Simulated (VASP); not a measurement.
# Au in VASP: single point with PBE

Aim: the single point of Au with PBE.

All numbers are computed with VASP 6.6.1; they aren't measurements. Logs are shortened: lines on timing, memory, paths and dates and some standing lists are left out, and cuts for length are marked.

## Step 1: The cell of the first run

The cell holds a slab with vacuum, 5 atoms: a = 2.884 Å, b = 2.884 Å, c = 24.418 Å, α = 90.00°, β = 90.00°, γ = 60.00°.

## Step 2: Single point, PBE

INCAR

```
ALGO = Normal ; DIPOL = 0.5 0.5 0.500
EDIFF = 1E-6 ; ENCUT = 400
GGA = PE ; GGA_COMPAT = F
IDIPOL = 3 ; ISIF = 2
ISMEAR = 0 ; LASPH = T
LCHARG = F ; LDIPOL = T
LREAL = F ; LWAVE = F
NBANDS = 36 ; NELM = 120
NELMDL = -8 ; PREC = Accurate
SIGMA = 0.1
```

KPOINTS

```
k-points
0
Gamma
  15 15 1
```

POSCAR

```
Au
1.0
    2.8835814537      0.0000000000      0.0000000000
    1.4417907268      2.4972547928      0.0000000000
    0.0000000000      0.0000000000     24.4177375910
Au
5
Direct
    0.0000000000      0.0000000000      0.2978110292
    0.3333333333      0.3333333333      0.3998846686
    0.6666666667      0.6666666667      0.5000001316
    0.0000000000      0.0000000000      0.6001152678
    0.3333333333      0.3333333333      0.7021889028
```

Potentials or basis: VASP PAW PBE potentials, release 64 (Au).

On the command line:

```sh
> cat potpaw_PBE.64/Au/POTCAR > POTCAR
> mpirun -np 1 vasp_std > vasp.out
```

OUTCAR:

```text
EDIFF = 1E-6
   ENCUT = 400
   GGA = PE
   ISIF = 2
   ISMEAR = 0
   LASPH = T
   LREAL = F
   NELM = 120
   NELMDL = -8
   PREC = Accurate

 ion  position               nearest neighbor table
   1  0.000  0.000  0.298-   2 3.00   2 3.00   2 3.00
   2  0.333  0.333  0.400-   3 2.96   3 2.96   3 2.96   1 3.00   1 3.00   1 3.00
   3  0.667  0.667  0.500-   4 2.96   4 2.96   4 2.96   2 2.96   2 2.96   2 2.96
   4  0.000  0.000  0.600-   3 2.96   3 2.96   3 2.96   5 3.00   5 3.00   5 3.00
   5  0.333  0.333  0.702-   4 3.00   4 3.00   4 3.00

  LATTYP: Found a hexagonal cell.
 ALAT       =     2.8835814537
 C/A-ratio  =     8.4678508248

  Lattice vectors:

 A1 = (  -1.4417907268,  -2.4972547928,   0.0000000000)
 A2 = (   2.8835814537,   0.0000000000,   0.0000000000)
 A3 = (   0.0000000000,   0.0000000000,  24.4177375910)

Analysis of symmetry for initial positions (statically):
=====================================================================
 Subroutine PRICEL returns:
 Original cell was already a primitive cell.

 Routine SETGRP: Setting up the symmetry group for a
 hexagonal supercell.

 Subroutine GETGRP returns: Found 12 space group operations
 (whereof  6 operations were pure point group operations)
 out of a pool of 24 trial point group operations.

The static configuration has the point symmetry C_3v.
 The point group associated with its full space group is D_3d.

Analysis of symmetry for dynamics (positions and initial velocities):
=====================================================================
 Subroutine PRICEL returns:
 Original cell was already a primitive cell.

 Routine SETGRP: Setting up the symmetry group for a
 hexagonal supercell.

 Subroutine GETGRP returns: Found 12 space group operations
 (whereof  6 operations were pure point group operations)
 out of a pool of 24 trial point group operations.

The dynamic configuration has the point symmetry C_3v.
 The point group associated with its full space group is D_3d.

 Subroutine INISYM returns: Found 12 space group operations
 (whereof  6 operations are pure point group operations),
 and found     1 'primitive' translations

----------------------------------------------------------------------------------------

                                     Primitive cell

  volume of cell :     175.8330

  direct lattice vectors                    reciprocal lattice vectors
     2.883581454  0.000000000  0.000000000     0.346790967 -0.200219858  0.000000000
     1.441790727  2.497254793  0.000000000     0.000000000  0.400439716  0.000000000
     0.000000000  0.000000000 24.417737591     0.000000000  0.000000000  0.040953835

  length of vectors
     2.883581454  2.883581454 24.417737591     0.400439716  0.400439716  0.040953835

  position of ions in fractional coordinates (direct lattice)
     0.000000000  0.000000000  0.297811029
     0.333333333  0.333333333  0.399884669
     0.666666667  0.666666667  0.500000132
     0.000000000  0.000000000  0.600115268
     0.333333333  0.333333333  0.702188903

  ion indices of the primitive-cell ions
   primitive index   ion index
                 1           1
                 2           2
                 3           3
                 4           4
                 5           5

----------------------------------------------------------------------------------------

 KPOINTS: k-points

Automatic generation of k-mesh.
 Grid dimensions read from file:
 generate k-points for:   15   15    1

 Generating k-lattice:

  Cartesian coordinates                     Fractional coordinates (reciprocal lattice)
     0.023119398 -0.013347991  0.000000000     0.066666667  0.000000000  0.000000000
     0.000000000  0.026695981  0.000000000     0.000000000  0.066666667  0.000000000
     0.000000000  0.000000000  0.040953835     0.000000000  0.000000000  1.000000000

  Length of vectors
     0.026695981  0.026695981  0.040953835

  Shift w.r.t. Gamma in fractional coordinates (k-lattice)
     0.000000000  0.000000000  0.000000000

 Subroutine IBZKPT returns following result:
 ===========================================

 Found     27 irreducible k-points:

 Following reciprocal coordinates:
            Coordinates               Weight
  0.000000  0.000000  0.000000      1.000000
  0.066667  0.000000  0.000000      6.000000
  0.133333  0.000000  0.000000      6.000000
  0.200000  0.000000  0.000000      6.000000
  0.266667  0.000000  0.000000      6.000000
  0.333333  0.000000  0.000000      6.000000
[... 16 lines left out ...]
 -0.466667  0.200000  0.000000     12.000000
 -0.400000  0.200000  0.000000      6.000000
 [... further k-points ...]
   k-points           NKPTS =     27   k-points in BZ     NKDIM =     27   number of bands    NBANDS=     36
   number of dos      NEDOS =    301   number of ions     NIONS =      5
   total plane-waves  NPLWV =  64000
   dimension x,y,z NGX =    20 NGY =   20 NGZ =  160
   dimension x,y,z NGXF=    40 NGYF=   40 NGZF=  320
   ions per type =               5
   NGX,Y,Z   is equivalent  to a cutoff of  11.53, 11.53, 10.89 a.u.
   NGXF,Y,Z  is equivalent  to a cutoff of  23.06, 23.06, 21.79 a.u.
 SYSTEM =  unknown system
   PREC   = accura    normal or accurate (medium, high low for compatibility)
   ISTART =      0    job   : 0-new  1-cont  2-samecut
   ICHARG =      2    charge: 1-file 2-atom 10-const
   ISPIN  =      1    spin polarized calculation?
   LNONCOLLINEAR =      F non collinear calculations
   LSORBIT =      F    spin-orbit coupling
   LASPH  =      T    aspherical Exc in radial PAW
   ENCUT  =  400.0 eV  29.40 Ry    5.42 a.u.   4.70  4.70 39.82*2*pi/ulx,y,z
   NELM   =    120;   NELMIN=  2; NELMDL= -8     # of ELM steps
   EDIFF  = 0.1E-05   stopping-criterion for ELM
   LREAL  =      F    real-space projection
   EDIFFG = 0.1E-04   stopping-criterion for IOM
   NSW    =      0    number of steps for IOM
   IBRION =     -1    ionic relax: 0-MD 1-quasi-New 2-CG
   NFREE  =      0    steps in history (QN), initial steepest desc. (CG)
   ISIF   =      2    stress and relaxation
   ISYM   =      2    0-nonsym 1-usesym 2-fastsym
   POTIM  = 0.5000    time-step for ionic-motion
   TEBEG  =    0.0;   TEEND  =   0.0 temperature during run
   PSTRESS=    0.0 pullay stress
   NELECT =      55.0000    total number of electrons
   NUPDOWN=      -1.0000    fix difference up-down
   EMIN   =  10.00;   EMAX   =-10.00  energy-range for DOS
   EFERMI =   0.00;   METHOD = LEGACY
   ISMEAR =     0;   SIGMA  =   0.10  broadening in eV -4-tet -1-fermi 0-gaus
   EFERMI_NEDOS =   21; number of points for ismear=-14 and -15
   IALGO  =     38    algorithm
   IMIX   =      4    mixing-type and parameters
     AMIX     =   0.40;   BMIX     =  1.00
     AMIX_MAG =   1.60;   BMIX_MAG =  1.00
  volume/ion in A,a.u.               =      35.17       237.32
  Fermi-wavevector in a.u.,A,eV,Ry     =   1.111294  2.100041 16.802840  1.234974
  Thomas-Fermi vector in A             =   2.247855
   LORBIT       =      0    0 simple, 1 ext, 2 COOP (PROOUT), +10 PAW based schemes
   GGA     = PE    functional components
   LHFCALC =     F    Hartree Fock is set to
   AEXX    =    0.0000 exact exchange contribution
   IVDW    =     0    specifies the selected vdW correction
   LEPSILON=     F    determine dielectric tensor
   LRPA    =     F    only Hartree local field effects (RPA)
 non-spin polarized calculation
 Gauss-broadening in eV      SIGMA  =   0.10
  energy-cutoff  :      400.00
  volume of cell :      175.83
 maximum number of plane-waves:      3223
   NGX =  9   NGY =  9   NGZ = 79

 number of electron      54.9999997 magnetization

 dipolmoment           0.000000      0.000000     -0.000002 electrons x Angstroem

 Free energy of the ion-electron system (eV)
  ---------------------------------------------------
  ext. energy  EPLUGINS =         0.00000000
  ---------------------------------------------------
  free energy    TOTEN  =       -15.53808805 eV

  energy without entropy =      -15.53223029  energy(sigma->0) =      -15.53515917

 E-fermi :   1.7329     XC(G=0):  -6.9311

 val. band max:        1.7289916171   @ k =   0.3333   0.0000   0.0000
 cond. band min:       1.7841738545   @ k =   0.0000   0.0000   0.0000
 fundamental gap:      0.0551822375
 Fermi energy:         1.7329155931

 k-point     1 :       0.0000    0.0000    0.0000
  band No.  band energies     occupation
      1      -7.3388      2.00000
      2      -6.5119      2.00000
      3      -5.6886      2.00000
      4      -5.1330      2.00000
      5      -5.1327      2.00000
      6      -2.9124      2.00000
[... 28 lines left out ...]
     35       8.6023      0.00000
     36       8.9624      0.00000

 k-point     2 :       0.0667    0.0000    0.0000
  band No.  band energies     occupation
      1      -7.2009      2.00000
      2      -6.3756      2.00000
      3      -5.5522      2.00000
      4      -5.0085      2.00000
      5      -4.9996      2.00000
      6      -2.9141      2.00000
[... 28 lines left out ...]
     35       8.7128      0.00000
     36       9.0529      0.00000

 k-point     3 :       0.1333    0.0000    0.0000
  band No.  band energies     occupation
      1      -6.8024      2.00000
      2      -5.9880      2.00000
      3      -5.1714      2.00000
      4      -4.6677      2.00000
      5      -4.6296      2.00000
      6      -3.0681      2.00000
[... 28 lines left out ...]
     35       9.0418      0.00000
     36       9.3235      0.00000

 k-point     4 :       0.2000    0.0000    0.0000
  band No.  band energies     occupation
      1      -6.1992      2.00000
      2      -5.4331      2.00000
      3      -4.6765      2.00000
      4      -4.2523      2.00000
      5      -4.1492      2.00000
      6      -3.3616      2.00000
[... 28 lines left out ...]
     35       9.5753      0.00000
     36       9.7708      0.00000

 k-point     5 :       0.2667    0.0000    0.0000
  band No.  band energies     occupation
      1      -5.5296      2.00000
      2      -4.9121      2.00000
      3      -4.3981      2.00000
      4      -4.0513      2.00000
      5      -3.8666      2.00000
      6      -3.6834      2.00000
[... 655 lines left out ...]
 k-point    22 :       0.4667    0.2000    0.0000
  band No.  band energies     occupation
      1      -4.2462      2.00000
      2      -4.1238      2.00000
      3      -3.8154      2.00000
      4      -3.7611      2.00000
      5      -3.6007      2.00000
      6      -3.4122      2.00000
[... 28 lines left out ...]
     35       9.4095      0.00000
     36       9.5780      0.00000

 k-point    23 :      -0.4667    0.2000    0.0000
  band No.  band energies     occupation
      1      -4.2118      2.00000
      2      -4.1705      2.00000
      3      -3.8792      2.00000
      4      -3.6843      2.00000
      5      -3.6563      2.00000
      6      -3.4393      2.00000
[... 28 lines left out ...]
     35       8.8942      0.00000
     36       9.3653      0.00000

 k-point    24 :      -0.4000    0.2000    0.0000
  band No.  band energies     occupation
      1      -4.2114      2.00000
      2      -4.2023      2.00000
      3      -3.9103      2.00000
      4      -3.6974      2.00000
      5      -3.6566      2.00000
      6      -3.4211      2.00000
[... 28 lines left out ...]
     35       7.8153      0.00000
     36       9.8324      0.00000

 [... further k-points ...]

------------------------ aborting loop because EDIFF is reached ----------------------------------------

 vacuum level on the upper side and lower side of the slab       (xc-potential included)        -0.008        -0.009

  FORCE on cell =-STRESS in cart. coord.  units (eV):
  Direction    XX          YY          ZZ          XY          YZ          ZX
  --------------------------------------------------------------------------------------
  -------------------------------------------------------------------------------------
  Total       -0.6113682     -0.6113682     -0.0809999      0.0000000     -0.0000000      0.0000000
  in kB       -5.5707402     -5.5707402     -0.7380647      0.0000000     -0.0000000      0.0000000
  external PRESSURE =      -3.9598484 kB  Pullay stress =       0.0000000 kB

 VOLUME and BASIS-vectors are now :
 -----------------------------------------------------------------------------
  energy-cutoff  :      400.00
  volume of cell :      175.83
      direct lattice vectors                 reciprocal lattice vectors
     2.883581454  0.000000000  0.000000000     0.346790967 -0.200219858  0.000000000
     1.441790727  2.497254793  0.000000000     0.000000000  0.400439716  0.000000000
     0.000000000  0.000000000 24.417737591     0.000000000  0.000000000  0.040953835

 POSITION                                       TOTAL-FORCE (eV/Angst)
 -----------------------------------------------------------------------------------
      0.00000      0.00000      7.27187        -0.000000      0.000000      0.000637
      1.44179      0.83242      9.76428         0.000000      0.000000      0.005304
      2.88358      1.66484     12.20887         0.000000      0.000000     -0.000000
      0.00000      0.00000     14.65346         0.000000     -0.000000     -0.005304
      1.44179      0.83242     17.14586         0.000000      0.000000     -0.000637
 -----------------------------------------------------------------------------------
    total drift:                                0.000000      0.000000     -0.000082

  FREE ENERGIE OF THE ION-ELECTRON SYSTEM (eV)
  ---------------------------------------------------
  free  energy   TOTEN  =       -15.5380880455 eV

  energy  without entropy=      -15.5322302947  energy(sigma->0) =      -15.53515917

 vacuum level on the upper side and lower side of the slab         7.023         7.023
```

Wall time 2.7 min (1 thread of Intel Xeon 8481C, shared host); peak memory 0.28 GiB.

What came out:

| Property | Result |
| --- | --- |
| Free energy | -15.5381 eV |
| Largest force | 0.005 eV/Å |
| Band gap on the k mesh | zero (an odd number of electrons rules out a gap without spin polarisation) |

Forces in eV/Å, atoms in the order of the input:
```
Au   0.000  0.000  0.001
Au   0.000  0.000  0.005
Au   0.000  0.000  0.000
Au   0.000  0.000 -0.005
Au   0.000  0.000 -0.001
```

Levels at points of the mesh, in eV from the Fermi level:
```csv
k point,band 24,band 25,band 26,band 27,band 28,band 29,band 30,band 31,band 32,band 33
"(0.00, 0.00, 0.00)",-2.39,-2.39,-2.03,-2.03,-1.89,-1.89,-0.91,0.05,4.09,5.14
```

Caveat: spin-orbit coupling is left out, which moves the levels of the heavy elements.

The gap in the log of VASP goes by the Fermi energy; the results here count the filled bands.